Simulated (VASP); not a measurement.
# BaHgI4 (P4mm) in VASP: notebook, part 2 of 2

VASP 6.6.1.

## 3. Single point, PBE

This run uses another cell than the first one, of 58.34 Å³/atom.

INCAR reads:

```
SYSTEM = BaHgI4
PREC     = Accurate       ! precision mode
ENCUT    = 500            ! plane-wave cutoff, eV
EDIFF    = 1E-6           ! SCF threshold, eV
ISMEAR   = 0              ! smearing method
SIGMA    = 0.15           ! smearing width, eV
LREAL    = .FALSE.        ! projectors in reciprocal space
LASPH    = .TRUE.         ! aspherical terms in the spheres
NELM     = 120            ! most SCF steps
ALGO     = Normal         ! electronic algorithm
ISIF     = 2              ! what is computed and relaxed
LWAVE    = .FALSE.        ! write WAVECAR
LCHARG   = .TRUE.         ! write CHGCAR
GGA      = PE             ! functional
LELF     = .TRUE.         ! ELF
LVHAR    = .TRUE.       
NBANDS   = 34             ! bands
GGA_COMPAT= .FALSE.
```

KPOINTS reads:

```
regular mesh
0
G
  2 2 2
  0 0 0
```

POSCAR reads:

```
BaHgI4
1.0
    8.3489214490      0.0000000000      0.0000000000
    0.0000000000      8.3489214490      0.0000000000
    0.0000000000      0.0000000000      5.0219146551
Ba Hg I
1 1 4
Direct
    0.5000000000      0.5000000000      0.2758313171
    0.0000000000      0.0000000000      0.8353013038
    0.1939617800      0.5000000000      0.7771966973
    0.8060382200      0.5000000000      0.7771966973
    0.5000000000      0.1939617800      0.7771966973
    0.5000000000      0.8060382200      0.7771966973
```

Potentials or basis: VASP PAW PBE potentials, release 64 (Ba_sv, Hg, I).

The run is started by

```bash
cat potpaw_PBE.64/Ba_sv/POTCAR potpaw_PBE.64/Hg/POTCAR potpaw_PBE.64/I/POTCAR > POTCAR
mpirun -np 1 vasp_std > vasp.out
```

OUTCAR:

```text
SYSTEM = BaHgI4
   PREC = Accurate
   ENCUT = 500
   EDIFF = 1E-6
   ISMEAR = 0
   LREAL = .FALSE.
   LASPH = .TRUE.
   NELM = 120
   ISIF = 2
   GGA = PE

 ion  position               nearest neighbor table
   1  0.500  0.500  0.276-   3 3.58   4 3.58   5 3.58   6 3.58   3 3.59   4 3.59   5 3.59   6 3.59

   2  0.000  0.000  0.835-
   3  0.194  0.500  0.777-   4 3.24   1 3.58   1 3.59
   4  0.806  0.500  0.777-   3 3.24   1 3.58   1 3.59
   5  0.500  0.194  0.777-   6 3.24   1 3.58   1 3.59
   6  0.500  0.806  0.777-   5 3.24   1 3.58   1 3.59

  LATTYP: Found a simple tetragonal cell.
 ALAT       =     8.3489214490
 C/A-ratio  =     0.6015045998

  Lattice vectors:

 A1 = (   8.3489214490,   0.0000000000,   0.0000000000)
 A2 = (   0.0000000000,   8.3489214490,   0.0000000000)
 A3 = (   0.0000000000,   0.0000000000,   5.0219146551)

Analysis of symmetry for initial positions (statically):
=====================================================================
 Subroutine PRICEL returns:
 Original cell was already a primitive cell.

 Routine SETGRP: Setting up the symmetry group for a
 simple tetragonal supercell.

 Subroutine GETGRP returns: Found  8 space group operations
 (whereof  8 operations were pure point group operations)
 out of a pool of 16 trial point group operations.

The static configuration has the point symmetry C_4v.

Analysis of symmetry for dynamics (positions and initial velocities):
=====================================================================
 Subroutine PRICEL returns:
 Original cell was already a primitive cell.

 Routine SETGRP: Setting up the symmetry group for a
 simple tetragonal supercell.
[... 110 lines left out ...]
   EFERMI_NEDOS =   21; number of points for ismear=-14 and -15
   IALGO  =     38    algorithm
   IMIX   =      4    mixing-type and parameters
     AMIX     =   0.40;   BMIX     =  1.00
     AMIX_MAG =   1.60;   BMIX_MAG =  1.00
  volume/ion in A,a.u.               =      58.34       393.71
  Fermi-wavevector in a.u.,A,eV,Ry     =   0.855766  1.617162  9.964019  0.732335
  Thomas-Fermi vector in A             =   1.972565
   LORBIT       =      0    0 simple, 1 ext, 2 COOP (PROOUT), +10 PAW based schemes
   GGA     = PE    functional components
   LHFCALC =     F    Hartree Fock is set to
   AEXX    =    0.0000 exact exchange contribution
   IVDW    =     0    specifies the selected vdW correction
   LEPSILON=     F    determine dielectric tensor
   LRPA    =     F    only Hartree local field effects (RPA)
 non-spin polarized calculation
 Gauss-broadening in eV      SIGMA  =   0.15
  energy-cutoff  :      500.00
  volume of cell :      350.05
 maximum number of plane-waves:      8928
 NGX is ok and might be reduce to    64

 number of electron      49.9999995 magnetization

 Free energy of the ion-electron system (eV)
  ---------------------------------------------------
  ext. energy  EPLUGINS =         0.00000000
  ---------------------------------------------------
  free energy    TOTEN  =       -12.05380006 eV

  energy without entropy =      -11.97415740  energy(sigma->0) =      -12.01397873

 E-fermi :  -0.1262     XC(G=0):  -6.5434

 val. band max:       -0.1431997539   @ k =   0.5000   0.0000   0.5000
 cond. band min:      -0.1257916886   @ k =   0.5000   0.0000   0.5000
 fundamental gap:      0.0174080653
 Fermi energy:        -0.1261905475

 k-point     1 :       0.0000    0.0000    0.0000
  band No.  band energies     occupation
      1     -27.7420      2.00000
      2     -13.0954      2.00000
      3     -13.0954      2.00000
      4     -12.8804      2.00000
      5     -12.5548      2.00000
      6     -11.9769      2.00000
[... 211 lines left out ...]
     33       4.9176      0.00000
     34       5.1157      0.00000

------------------------ aborting loop because EDIFF is reached ----------------------------------------

  FORCE on cell =-STRESS in cart. coord.  units (eV):
  Direction    XX          YY          ZZ          XY          YZ          ZX
  --------------------------------------------------------------------------------------
  -------------------------------------------------------------------------------------
  Total        1.4037449      1.4037449      0.1925828      0.0000000      0.0000000      0.0000000
  in kB        6.4249342      6.4249342      0.8814508      0.0000000      0.0000000      0.0000000
  external PRESSURE =       4.5771064 kB  Pullay stress =       0.0000000 kB

 VOLUME and BASIS-vectors are now :
 -----------------------------------------------------------------------------
  energy-cutoff  :      500.00
  volume of cell :      350.05
      direct lattice vectors                 reciprocal lattice vectors
     8.348921449  0.000000000  0.000000000     0.119775950  0.000000000  0.000000000
     0.000000000  8.348921449  0.000000000     0.000000000  0.119775950  0.000000000
     0.000000000  0.000000000  5.021914655     0.000000000  0.000000000  0.199127239

 POSITION                                       TOTAL-FORCE (eV/Angst)
 -----------------------------------------------------------------------------------
      4.17446      4.17446      1.38520        -0.000000      0.000000      0.019853
      0.00000      0.00000      4.19481        -0.000000      0.000000      0.003311
      1.61937      4.17446      3.90302        -0.059585      0.000000     -0.005791
      6.72955      4.17446      3.90302         0.059585     -0.000000     -0.005791
      4.17446      1.61937      3.90302        -0.000000     -0.059585     -0.005791
      4.17446      6.72955      3.90302         0.000000      0.059585     -0.005791
 -----------------------------------------------------------------------------------
    total drift:                                0.000000     -0.000000     -0.000013

  FREE ENERGIE OF THE ION-ELECTRON SYSTEM (eV)
  ---------------------------------------------------
  free  energy   TOTEN  =       -12.0538000649 eV

  energy  without entropy=      -11.9741573999  energy(sigma->0) =      -12.01397873
```

Wall time 82 s (1 thread of Intel Xeon 8481C, shared host); peak memory 0.45 GiB.

Results:

* Free energy: -12.0538 eV
* Pressure: 0.5 GPa
* Largest force: 0.060 eV/Å
* Band gap on the k mesh: 0.02 eV

Forces in eV/Å, atoms in the order of the input:
```
Ba   0.000  0.000  0.020
Hg   0.000  0.000  0.003
I   -0.060  0.000 -0.006
I    0.060  0.000 -0.006
I    0.000 -0.060 -0.006
I    0.000  0.060 -0.006
```

Stress tensor (GPa, compression positive):
```
0.64 0.00 0.00
0.00 0.64 0.00
0.00 0.00 0.09
```

Levels at points of the mesh, in eV from the valence-band top:
```tsv
k point	band 23	band 24	band 25	band 26	band 27	band 28
(0.00, 0.00, 0.00)	-1.25	-0.04	-0.04	0.09	2.72	3.78
(0.50, 0.00, 0.00)	-0.73	-0.33	-0.31	0.20	2.89	3.82
(0.50, 0.50, 0.00)	-0.89	-0.84	-0.75	0.81	3.14	4.16
(0.00, 0.00, 0.50)	-0.94	-0.33	-0.33	0.13	3.38	3.75
(0.50, 0.00, 0.50)	-0.54	-0.27	0.00	0.02	3.29	3.77
(0.50, 0.50, 0.50)	-0.82	-0.71	-0.69	1.00	2.98	4.22
```

Caveat: the k points lie up to 0.63 Å⁻¹ apart; spin-orbit coupling is left out, which moves the levels of the heavy elements.

The gap in the log of VASP goes by the Fermi energy; the results here count the filled bands.